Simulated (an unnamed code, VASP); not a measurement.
## Os in VASP and in the unnamed code

The input INCAR:

```
PREC = Accurate ; ENCUT = 600
EDIFF = 1E-6 ; ISMEAR = 0
SIGMA = 0.05 ; LREAL = F
LASPH = T ; NELM = 120
ALGO = Normal ; ISIF = 2
LWAVE = F ; LCHARG = T
GGA = PE ; LELF = T
LVHAR = T ; NBANDS = 10
GGA_COMPAT = F
```

Contents of KPOINTS:

```
regular mesh
0
Gamma
  18 18 18
```

File POSCAR:

```
Os
1.0
    0.0000000000      1.9278290434      1.9278290434
    1.9278290434      0.0000000000      1.9278290434
    1.9278290434      1.9278290434      0.0000000000
Os
1
Direct
    0.0000000000      0.0000000000      0.0000000000
```

Input for the unnamed code:

```yaml
crystal:
  lattice:
    - [0.0, 1.9278290434, 1.9278290434]
    - [1.9278290434, 0.0, 1.9278290434]
    - [1.9278290434, 1.9278290434, 0.0]
  atoms:
    - { symbol: Os, position: [0.0, 0.0, 0.0] }
basis:
  ecutwfc: 600
  ecutrho_ratio: 5
kpoints:
  mp_grid: { grid: [18, 18, 18] }
hamiltonian:
  xc: pbe
scf:
  occupations: { method: gaussian, width: 0.05 }
output:
  forces: true
  stress: true
  eigenvalues: true
```

Alike in both runs: task single point; functional PBE; k mesh 18 × 18 × 18; occupations gaussian, width 0.05 eV; no spin polarisation.

|  | VASP | unnamed code |
| --- | --- | --- |
| version | VASP 6.6.1 | unnamed code |
| potentials or method | VASP PAW PBE potentials, release 64 (Os) | scalar-relativistic, plane waves, PAW |
| plane-wave cutoff (eV) | 600 | 600 |
| valence electrons in the cell | 8 | 16 |

|  | VASP | unnamed code | unnamed code less VASP |
| --- | --- | --- | --- |
| pressure (GPa) | 0.0 | 0.0 | -0.08 |

VASP's potentials hold 8 valence electrons a cell and the unnamed code's 16, so a difference there can come from the potentials and not from the codes.

Neither program's run includes spin-orbit coupling.
